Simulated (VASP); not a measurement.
# SnSe2 in VASP: settings compared

SnSe2 is run at these levels: HSE06, r2SCAN; tasks: single point.

Program: VASP 6.6.1. These are calculated values, not measurements. Logs are shortened: lines on timing, memory, paths and dates and some standing lists are left out, and cuts for length are marked.

### 1 The cell of the first run

The cell holds a slab with vacuum, 3 atoms: a = 3.874 Å, b = 3.874 Å, c = 30.065 Å, α = 90.00°, β = 90.00°, γ = 120.00°.

### 2 Single point, HSE06 (strain +1.0%)

Contents of POSCAR:

```
SnSe2
1.0
    3.8735452534      0.0000000000      0.0000000000
   -1.9367726267      3.3545885921      0.0000000000
    0.0000000000      0.0000000000     30.0650267632
Sn Se
1 2
Direct
    0.0000000000      0.0000000000      0.2993511388
    0.3333333333      0.6666666667      0.3512948420
    0.6666666667      0.3333333333      0.2474074356
```

Contents of INCAR.step1:

```
PREC = Accurate ; ENCUT = 400
EDIFF = 1E-5 ; ISMEAR = 0
SIGMA = 0.01 ; LREAL = F
LASPH = T ; NELM = 120
ALGO = Normal ; ISIF = 2
LWAVE = T ; LDIPOL = T
IDIPOL = 3 ; DIPOL = 0.5 0.5 0.299
GGA = PE ; NBANDS = 20
GGA_COMPAT = F ; NELMDL = -8
```

Contents of INCAR.step2:

```
PREC = Accurate ; ENCUT = 400
EDIFF = 1E-6 ; ISMEAR = 0
SIGMA = 0.01 ; LREAL = F
LASPH = T ; NELM = 120
ALGO = Normal ; ISIF = 2
LWAVE = F ; LCHARG = T
LDIPOL = T ; IDIPOL = 3
DIPOL = 0.5 0.5 0.299 ; GGA = PE
LHFCALC = T ; HFSCREEN = 0.2079
PRECFOCK = Normal ; LELF = T
LVHAR = T ; LVACPOTAV = T
ISTART = 1 ; NBANDS = 20
GGA_COMPAT = F
```

Contents of KPOINTS:

```
Automatic mesh
0
Gamma
  6 6 1
```

Potentials or basis: VASP PAW PBE potentials, release 64 (Sn_d, Se).

On the command line:

```console
$ cat potpaw_PBE.64/Sn_d/POTCAR potpaw_PBE.64/Se/POTCAR > POTCAR
$ cp INCAR.step1 INCAR
$ mpirun -np 1 vasp_std > vasp.out
$ cp INCAR.step2 INCAR
$ mpirun -np 1 vasp_std > vasp.out
```

OUTCAR:

```text
PREC = Accurate
   ENCUT = 400
   EDIFF = 1E-6
   ISMEAR = 0
   LREAL = F
   LASPH = T
   NELM = 120
   ISIF = 2
   GGA = PE
   LHFCALC = T
   HFSCREEN = 0.2079
   PRECFOCK = Normal
   ISTART = 1

 ion  position               nearest neighbor table
   1  0.000  0.000  0.299-   3 2.73   2 2.73   3 2.73   2 2.73   3 2.73   2 2.73
   2  0.333  0.667  0.351-   1 2.73   1 2.73   1 2.73
   3  0.667  0.333  0.247-   1 2.73   1 2.73   1 2.73

  LATTYP: Found a hexagonal cell.
 ALAT       =     3.8735452534
 C/A-ratio  =     7.7616304435

  Lattice vectors:

 A1 = (   3.8735452534,   0.0000000000,   0.0000000000)
 A2 = (  -1.9367726267,   3.3545885921,   0.0000000000)
 A3 = (   0.0000000000,   0.0000000000,  30.0650267632)

Analysis of symmetry for initial positions (statically):
=====================================================================
 Subroutine PRICEL returns:
 Original cell was already a primitive cell.

 Routine SETGRP: Setting up the symmetry group for a
 hexagonal supercell.

 Subroutine GETGRP returns: Found 12 space group operations
 (whereof  6 operations were pure point group operations)
 out of a pool of 24 trial point group operations.

The static configuration has the point symmetry C_3v.
 The point group associated with its full space group is D_3d.

Analysis of symmetry for dynamics (positions and initial velocities):
=====================================================================
 Subroutine PRICEL returns:
 Original cell was already a primitive cell.

 Routine SETGRP: Setting up the symmetry group for a
 hexagonal supercell.

 Subroutine GETGRP returns: Found 12 space group operations
 (whereof  6 operations were pure point group operations)
 out of a pool of 24 trial point group operations.

The dynamic configuration has the point symmetry C_3v.
 The point group associated with its full space group is D_3d.

 Subroutine INISYM returns: Found 12 space group operations
 (whereof  6 operations are pure point group operations),
 and found     1 'primitive' translations

----------------------------------------------------------------------------------------

                                     Primitive cell

  volume of cell :     390.6695

  direct lattice vectors                    reciprocal lattice vectors
[... 80 lines left out ...]
   TEBEG  =    0.0;   TEEND  =   0.0 temperature during run
   PSTRESS=    0.0 pullay stress
   NELECT =      26.0000    total number of electrons
   NUPDOWN=      -1.0000    fix difference up-down
   EMIN   =  10.00;   EMAX   =-10.00  energy-range for DOS
   EFERMI =   0.00;   METHOD = LEGACY
   ISMEAR =     0;   SIGMA  =   0.01  broadening in eV -4-tet -1-fermi 0-gaus
   EFERMI_NEDOS =   21; number of points for ismear=-14 and -15
   IALGO  =     38    algorithm
   IMIX   =      1    mixing-type and parameters
     AMIX     =   0.40;   BMIX     =  1.00
     AMIX_MAG =   1.60;   BMIX_MAG =  1.00
  volume/ion in A,a.u.               =     130.22       878.79
  Fermi-wavevector in a.u.,A,eV,Ry     =   0.663432  1.253704  5.988487  0.440141
  Thomas-Fermi vector in A             =   1.736809
   LORBIT       =      0    0 simple, 1 ext, 2 COOP (PROOUT), +10 PAW based schemes
   GGA     = PE    functional components
   LHFCALC =     T    Hartree Fock is set to
   PRECFOCK=normal    Normal, Fast or Accurate (Low or Medium for compatibility)
   ENCUT4O =  -1.0   cutoff for four orbital integrals eV
   NKREDX  =     1    reduce k-point grid by
   NKREDY  =     1    reduce k-point grid by
   NKREDZ  =     1    reduce k-point grid by
   AEXX    =    0.2500 exact exchange contribution
   HFSCREEN=    0.2079 screening length (either q_TF or 0.3 A-1)
   HFSCREENC=   0.2079 screening length for correlation (either q_TF or 0.3 A-1)
   ENCUTFOCK=  -1.0 apply spherical cutoff to Coloumb kernel
   IVDW    =     0    specifies the selected vdW correction
   LEPSILON=     F    determine dielectric tensor
   LRPA    =     F    only Hartree local field effects (RPA)
 non-spin polarized calculation
 Gauss-broadening in eV      SIGMA  =   0.01
  energy-cutoff  :      400.00
  volume of cell :      390.67
 maximum number of plane-waves:      7121
 NGX is ok and might be reduce to    28
  NGX = 20; NGY = 20; NGZ =150

 number of electron      26.0000002 magnetization

 dipolmoment           0.000000      0.000000     -0.000002 electrons x Angstroem

 Free energy of the ion-electron system (eV)
  ---------------------------------------------------
  ext. energy  EPLUGINS =         0.00000000
  ---------------------------------------------------
  free energy    TOTEN  =       -14.54708308 eV

  energy without entropy =      -14.54708308  energy(sigma->0) =      -14.54708308

 E-fermi :  -4.5904     XC(G=0):  -1.8497

 val. band max:       -4.6697005826   @ k =   0.1667  -0.0000   0.0000
 cond. band min:      -3.1344873852   @ k =   0.5000  -0.0000   0.0000
 fundamental gap:      1.5352131975
 Fermi energy:        -4.5904174422

 k-point     1 :       0.0000    0.0000    0.0000
  band No.  band energies     occupation
      1     -27.8141      2.00000
      2     -27.8141      2.00000
      3     -27.7669      2.00000
      4     -27.7564      2.00000
      5     -27.7564      2.00000
      6     -19.3371      2.00000
[... 150 lines left out ...]
     19       4.9204      0.00000
     20       4.9204      0.00000

------------------------ aborting loop because EDIFF is reached ----------------------------------------

 vacuum level on the upper side and lower side of the slab       (xc-potential included)        -0.034        -0.030

  FORCE on cell =-STRESS in cart. coord.  units (eV):
  Direction    XX          YY          ZZ          XY          YZ          ZX
  --------------------------------------------------------------------------------------
  -------------------------------------------------------------------------------------
  Total       -1.1087588     -1.1087588     -0.6275909      0.0000000      0.0000000      0.0000000
  in kB       -4.5471385     -4.5471385     -2.5738175      0.0000000      0.0000000      0.0000000
  external PRESSURE =      -3.8893648 kB  Pullay stress =       0.0000000 kB

 VOLUME and BASIS-vectors are now :
 -----------------------------------------------------------------------------
  energy-cutoff  :      400.00
  volume of cell :      390.67
      direct lattice vectors                 reciprocal lattice vectors
     3.873545253  0.000000000  0.000000000     0.258161435  0.149049574  0.000000000
    -1.936772627  3.354588592  0.000000000     0.000000000  0.298099148  0.000000000
     0.000000000  0.000000000 30.065026763     0.000000000  0.000000000  0.033261238

 POSITION                                       TOTAL-FORCE (eV/Angst)
 -----------------------------------------------------------------------------------
      0.00000      0.00000      9.00000        -0.000000      0.000000      0.000000
     -0.00000      2.23639     10.56169         0.000000     -0.000000     -0.183348
      1.93677      1.11820      7.43831        -0.000000      0.000000      0.183348
 -----------------------------------------------------------------------------------
    total drift:                                0.000001     -0.000000      0.000130

  FREE ENERGIE OF THE ION-ELECTRON SYSTEM (eV)
  ---------------------------------------------------
  free  energy   TOTEN  =       -14.5470830809 eV

  energy  without entropy=      -14.5470830809  energy(sigma->0) =      -14.54708308

 vacuum level on the upper side and lower side of the slab         2.001         2.001
```

OUTCAR.step1:

```text
PREC = Accurate
   ENCUT = 400
   EDIFF = 1E-5
   ISMEAR = 0
   LREAL = F
   LASPH = T
   NELM = 120
   ISIF = 2
[... 375 lines left out ...]
     -0.00000      2.23639     10.56169        -0.000000      0.000000      0.297504
      1.93677      1.11820      7.43831         0.000000     -0.000000     -0.297504
 -----------------------------------------------------------------------------------
    total drift:                                0.000000      0.000000      0.000250

  FREE ENERGIE OF THE ION-ELECTRON SYSTEM (eV)
  ---------------------------------------------------
  free  energy   TOTEN  =       -11.8432231424 eV

  energy  without entropy=      -11.8432231424  energy(sigma->0) =      -11.84322314

 vacuum level on the upper side and lower side of the slab         1.993         1.993
```

It took 18 min on 1 thread of Intel Xeon Platinum 8259CL at 2.50GHz (Skylake/Cascade Lake), shared host; peak memory 0.54 GiB.

Results:

```
Free energy                            : -14.5471 eV
Largest force                          : 0.183 eV/Å
Band gap on the k mesh                 : 1.54 eV (least direct gap 1.85 eV)
Ionisation potential of the upper face : 6.67 eV
```

Forces on the atoms (eV/Å):
```
Sn   0.000  0.000  0.000
Se   0.000  0.000 -0.183
Se   0.000  0.000  0.183
```

Caveat: the cell differs from its parent crystal (strain +1.0%); the PAW data sets were made with another functional, which shifts forces and pressure a little; spin-orbit coupling is left out, which moves the levels of the heavy elements.

### 3 Single point, r2SCAN

This run uses another cell than the first one.

Contents of POSCAR:

```
SnSe2
1.0
    3.8351933202      0.0000000000      0.0000000000
   -1.9175966601      3.3213748437      0.0000000000
    0.0000000000      0.0000000000     30.0650267632
Sn Se
1 2
Direct
    0.0000000000      0.0000000000      0.2993511388
    0.3333333333      0.6666666667      0.3516920135
    0.6666666667      0.3333333333      0.2470102641
```

Contents of INCAR.step1:

```
ALGO = Normal
DIPOL = 0.5 0.5 0.299
EDIFF = 1E-4
ENCUT = 520
GGA = PE
IDIPOL = 3
ISMEAR = 0
LASPH = T
LCHARG = F
LDIPOL = T
LREAL = F
LWAVE = T
NBANDS = 20
NELM = 100
PREC = Accurate
SIGMA = 0.01
```

Contents of INCAR.step2:

```
ALGO = Normal
DIPOL = 0.5 0.5 0.299
EDIFF = 1E-6
ENCUT = 520
IDIPOL = 3
ISIF = 2
ISMEAR = 0
ISTART = 1
LASPH = T
LCHARG = T
LDIPOL = T
LELF = T
LMIXTAU = T
LREAL = F
LVACPOTAV = T
LVHAR = T
LWAVE = F
METAGGA = R2SCAN
NBANDS = 20
NELM = 100
PREC = Accurate
SIGMA = 0.01
```

Contents of KPOINTS:

```
k-points
0
Gamma
  12 12 1
```

Potentials or basis: VASP PAW PBE potentials, release 64 (Sn_d, Se).

On the command line:

```console
$ cat potpaw_PBE.64/Sn_d/POTCAR potpaw_PBE.64/Se/POTCAR > POTCAR
$ cp INCAR.step1 INCAR
$ mpirun -np 1 vasp_std > vasp.out
$ cp INCAR.step2 INCAR
$ mpirun -np 1 vasp_std > vasp.out
```

Run time: 36 min. Hardware: 1 thread of Intel Xeon Platinum 8375C at 2.90GHz (Ice Lake), shared host; peak memory 0.59 GiB.

Results (log left out):

| Quantity | Value |
| --- | --- |
| Free energy | -54.5858 eV |
| Largest force | 0.013 eV/Å |
| Band gap on the k mesh | 1.14 eV (least direct gap 1.46 eV) |
| Ionisation potential of the upper face | 6.38 eV |

Forces on the atoms (eV/Å):
```
Sn   0.000  0.000  0.000
Se   0.000  0.000  0.013
Se   0.000  0.000 -0.013
```

Levels at points of the mesh, in eV from the valence-band top:
```csv
k point,band 10,band 11,band 12,band 13,band 14,band 15,band 16,band 17
"(0.00, 0.00, 0.00)",-0.50,-0.50,-0.09,-0.09,2.05,3.64,5.05,5.05
"(0.50, 0.00, 0.00)",-2.31,-2.27,-0.66,-0.32,1.14,4.66,6.08,6.26
```

Caveat: the PAW data sets were made with another functional, which shifts forces and pressure a little; spin-orbit coupling is left out, which moves the levels of the heavy elements.

### 4 Single point, r2SCAN (strain +1.0%)

Contents of POSCAR:

```
SnSe2
1.0
    3.8735452534      0.0000000000      0.0000000000
   -1.9367726267      3.3545885921      0.0000000000
    0.0000000000      0.0000000000     30.0650267632
Sn Se
1 2
Direct
    0.0000000000      0.0000000000      0.2993511388
    0.3333333333      0.6666666667      0.3512948420
    0.6666666667      0.3333333333      0.2474074356
```

Contents of INCAR.step1:

```
PREC = Accurate
ENCUT = 520
ISMEAR = 0
SIGMA = 0.01
LREAL = False
LASPH = True
NELM = 80
LDIPOL = True
IDIPOL = 3
DIPOL = 0.5 0.5 0.299
NBANDS = 20
GGA = PE
ALGO = Normal
EDIFF = 1E-4
LWAVE = True
LCHARG = False
```

Contents of INCAR.step2:

```
PREC = Accurate
ENCUT = 520
EDIFF = 1E-6
ISMEAR = 0
SIGMA = 0.01
LREAL = False
LASPH = True
NELM = 80
ALGO = Normal
ISIF = 2
LWAVE = False
LCHARG = False
LDIPOL = True
IDIPOL = 3
DIPOL = 0.5 0.5 0.299
METAGGA = R2SCAN
LMIXTAU = True
NBANDS = 20
ISTART = 1
```

Contents of KPOINTS:

```
regular mesh
0
Gamma
  12 12 1
```

On the command line:

```console
$ cat potpaw_PBE.64/Sn_d/POTCAR potpaw_PBE.64/Se/POTCAR > POTCAR
$ cp INCAR.step1 INCAR
$ mpirun -np 1 vasp_std > vasp.out
$ cp INCAR.step2 INCAR
$ mpirun -np 1 vasp_std > vasp.out
```

Run time: 36 min. Hardware: 1 thread of Intel Xeon Platinum 8375C at 2.90GHz (Ice Lake), shared host; peak memory 0.61 GiB.

The run converged. Its results:

- Free energy: -54.5798 eV
- Largest force: 0.008 eV/Å
- Band gap on the k mesh: 1.17 eV (least direct gap 1.45 eV)

Forces on the atoms (eV/Å):
```
Sn   0.000  0.000  0.000
Se   0.000  0.000  0.008
Se   0.000  0.000 -0.008
```

Levels at points of the mesh, in eV from the valence-band top:
```csv
k point,band 10,band 11,band 12,band 13,band 14,band 15,band 16,band 17
"(0.00, 0.00, 0.00)",-0.52,-0.52,-0.11,-0.11,1.95,3.56,5.00,5.00
"(0.50, 0.00, 0.00)",-2.29,-2.14,-0.56,-0.28,1.17,4.67,6.22,6.37
```

Caveat: the cell differs from its parent crystal (strain +1.0%); the PAW data sets were made with another functional, which shifts forces and pressure a little; spin-orbit coupling is left out, which moves the levels of the heavy elements.

### 5 Single point, r2SCAN (strain +2.0%)

Contents of POSCAR:

```
SnSe2
1.0
    3.9118971866      0.0000000000      0.0000000000
   -1.9559485933      3.3878023406      0.0000000000
    0.0000000000      0.0000000000     30.0650267632
Sn Se
1 2
Direct
    0.0000000000      0.0000000000      0.2993511388
    0.3333333333      0.6666666667      0.3508675379
    0.6666666667      0.3333333333      0.2478347397
```

Contents of INCAR.step1:

```
SYSTEM = SnSe2
  PREC = Accurate
  ENCUT = 520
  ISMEAR = 0
  SIGMA = 0.01
  LREAL = .False.
  LASPH = .True.
  NELM = 100
  LDIPOL = .True.
  IDIPOL = 3
  DIPOL = 0.5 0.5 0.299
  NBANDS = 20
  GGA = PE
  ALGO = Normal
  EDIFF = 1E-4
  LWAVE = .True.
  LCHARG = .False.
```

Contents of INCAR.step2:

```
SYSTEM = SnSe2
  PREC = Accurate
  ENCUT = 520
  EDIFF = 1E-7
  ISMEAR = 0
  SIGMA = 0.01
  LREAL = .False.
  LASPH = .True.
  NELM = 100
  ALGO = Normal
  ISIF = 2
  LWAVE = .False.
  LCHARG = .False.
  LDIPOL = .True.
  IDIPOL = 3
  DIPOL = 0.5 0.5 0.299
  METAGGA = R2SCAN
  LMIXTAU = .True.
  NBANDS = 20
  ISTART = 1
```

Contents of KPOINTS:

```
Automatic mesh
0
Gamma
  12 12 1
  0 0 0
```

Potentials or basis: VASP PAW PBE potentials, release 64 (Sn_d, Se).

On the command line:

```console
$ cat potpaw_PBE.64/Sn_d/POTCAR potpaw_PBE.64/Se/POTCAR > POTCAR
$ cp INCAR.step1 INCAR
$ mpirun -np 1 vasp_std > vasp.out
$ cp INCAR.step2 INCAR
$ mpirun -np 1 vasp_std > vasp.out
```

OUTCAR:

```text
SYSTEM = SnSe2
   PREC = Accurate
   ENCUT = 520
   EDIFF = 1E-7
   ISMEAR = 0
   LREAL = .False.
   LASPH = .True.
   NELM = 100
   ISIF = 2
   METAGGA = R2SCAN
   ISTART = 1

 ion  position               nearest neighbor table
   1  0.000  0.000  0.299-   2 2.74   3 2.74   3 2.74   2 2.74   3 2.74   2 2.74
   2  0.333  0.667  0.351-   1 2.74   1 2.74   1 2.74
   3  0.667  0.333  0.248-   1 2.74   1 2.74   1 2.74

  LATTYP: Found a hexagonal cell.
 ALAT       =     3.9118971866
 C/A-ratio  =     7.6855360274

[... 632 lines left out ...]
  Direction    XX          YY          ZZ          XY          YZ          ZX
  --------------------------------------------------------------------------------------
  -------------------------------------------------------------------------------------
  Total       -1.2551964     -1.2551964      0.0171354     -0.0000000      0.0000000     -0.0000000
  in kB       -5.0472543     -5.0472543      0.0689028     -0.0000000      0.0000000     -0.0000000
  external PRESSURE =      -3.3418686 kB  Pullay stress =       0.0000000 kB

 VOLUME and BASIS-vectors are now :
 -----------------------------------------------------------------------------
  energy-cutoff  :      520.00
  volume of cell :      398.44
      direct lattice vectors                 reciprocal lattice vectors
     3.911897187  0.000000000  0.000000000     0.255630440  0.147588303  0.000000000
    -1.955948593  3.387802341  0.000000000     0.000000000  0.295176607  0.000000000
     0.000000000  0.000000000 30.065026763     0.000000000  0.000000000  0.033261238

 POSITION                                       TOTAL-FORCE (eV/Angst)
 -----------------------------------------------------------------------------------
      0.00000      0.00000      9.00000         0.000000      0.000000     -0.000000
     -0.00000      2.25853     10.54884         0.000000      0.000000      0.011095
      1.95595      1.12927      7.45116        -0.000000     -0.000000     -0.011095
 -----------------------------------------------------------------------------------
    total drift:                                0.000000     -0.000000      0.000217

  FREE ENERGIE OF THE ION-ELECTRON SYSTEM (eV)
  ---------------------------------------------------
  free  energy   TOTEN  =       -54.5612029232 eV

  energy  without entropy=      -54.5612029232  energy(sigma->0) =      -54.56120292

 vacuum level on the upper side and lower side of the slab         1.968         1.969
```

OUTCAR.step1:

```text
SYSTEM = SnSe2
   PREC = Accurate
   ENCUT = 520
   ISMEAR = 0
   LREAL = .False.
   LASPH = .True.
   NELM = 100
[... 663 lines left out ...]
     -0.00000      2.25853     10.54884         0.000000     -0.000000      0.299200
      1.95595      1.12927      7.45116        -0.000000      0.000000     -0.299200
 -----------------------------------------------------------------------------------
    total drift:                               -0.000000     -0.000000     -0.000938

  FREE ENERGIE OF THE ION-ELECTRON SYSTEM (eV)
  ---------------------------------------------------
  free  energy   TOTEN  =       -11.8468157848 eV

  energy  without entropy=      -11.8468157848  energy(sigma->0) =      -11.84681578

 vacuum level on the upper side and lower side of the slab         1.660         1.656
```

Wall time 28 min (1 thread of Intel Xeon Platinum 8375C at 2.90GHz (Ice Lake), shared host); peak memory 0.61 GiB.

What came out:

```
Free energy            : -54.5612 eV
Largest force          : 0.011 eV/Å
Band gap on the k mesh : 1.20 eV (least direct gap 1.45 eV)
```

Forces on the atoms (eV/Å):
```
Sn   0.000  0.000  0.000
Se   0.000  0.000  0.011
Se   0.000  0.000 -0.011
```

Caveat: the cell differs from its parent crystal (strain +2.0%); the PAW data sets were made with another functional, which shifts forces and pressure a little; spin-orbit coupling is left out, which moves the levels of the heavy elements.

### 6 Summary

| level | cell | k mesh | cutoff (eV) | grid for exact exchange (PRECFOCK) | share of exact exchange | screening parameter | gap on the mesh (eV) | largest force (eV/Å) |
| --- | --- | --- | --- | --- | --- | --- | --- | --- |
| HSE06 | a = 3.874, b = 3.874, c = 30.065 Å, angles 90.0, 90.0, 120.0°, 3 atoms, atomic positions A | 6 × 6 × 1 | 400 | Normal | 0.25 | 0.2079 1/Å | 1.54 | 0.18 |
| r2SCAN | a = 3.835, b = 3.835, c = 30.065 Å, angles 90.0, 90.0, 120.0°, 3 atoms, atomic positions A | 12 × 12 × 1 | 520 | - | - | - | 1.14 | 0.01 |
| r2SCAN | a = 3.874, b = 3.874, c = 30.065 Å, angles 90.0, 90.0, 120.0°, 3 atoms, atomic positions A | 12 × 12 × 1 | 520 | - | - | - | 1.17 | 0.01 |
| r2SCAN | a = 3.912, b = 3.912, c = 30.065 Å, angles 90.0, 90.0, 120.0°, 3 atoms, atomic positions B | 12 × 12 × 1 | 520 | - | - | - | 1.20 | 0.01 |

Alike in all rows: task single point; potentials or basis VASP PAW PBE potentials, release 64 (Sn_d, Se); no spin polarisation; smearing gaussian 0.01 eV.

Caveats: the PAW data sets were made with another functional, which shifts forces and pressure a little; spin-orbit coupling is left out, which moves the levels of the heavy elements.

Total energies depend on the potentials used, so only differences within one code and one set of settings carry meaning.
